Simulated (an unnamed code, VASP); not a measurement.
# KBr in VASP and in the unnamed code

```xyz
6
Lattice="4.6310 0.0000 0.0000 -2.3155 4.0106 0.0000 0.0000 0.0000 11.3435" Properties=species:S:1:pos:R:3 pbc="T T T"
K     0.0000    0.0000    0.0000
K     0.0000    2.6737    3.7812
K     2.3155    1.3369    7.5624
Br    2.3155    1.3369    1.8906
Br    0.0000    0.0000    5.6718
Br    0.0000    2.6737    9.4529
```

Alike in both runs: functional PBEsol; k mesh 6 × 6 × 2; occupations gaussian, width 0.02 eV; no spin polarisation.

The unnamed code relaxed the structure, and its values are those at the end. VASP's run is a single point on that final structure, the one shown.

|  | VASP | unnamed code |
| --- | --- | --- |
| version | VASP 6.6.1 | unnamed code |
| potentials or method | VASP PAW PBE potentials, release 64 (K_sv, Br) | scalar-relativistic, plane waves, PAW |
| plane-wave cutoff (eV) | 520 | 420 |
| valence electrons in the cell | 48 | 48 |

VASP gave:

| Quantity | Value |
| --- | --- |
| gap on the k mesh at the Fermi level (eV) | 4.34 |
| least direct gap on the mesh (eV) | 4.34 |
| pressure (GPa) | 0.1 |

**Question.** Which values does the unnamed code return?

**Answer.** gap on the k mesh at the Fermi level (eV): 4.34; least direct gap on the mesh (eV): 4.34; pressure (GPa): 0.0.

VASP's potentials were made for PBE, not for PBEsol.

Cost of the runs:

- unnamed code: 23 s of wall time on 1 thread of an Arm Neoverse V2, started by `dft run input.yaml --threads 1 --pin off --max-ram 2560MiB --backend cpu --events-out ev --progress --plain --runs-dir out`.

Each run was timed once on a shared host, so it is rough. The unnamed code's time covers its whole relaxation, of 4 steps. The unnamed code was a development build. These times show the scale of the cost.
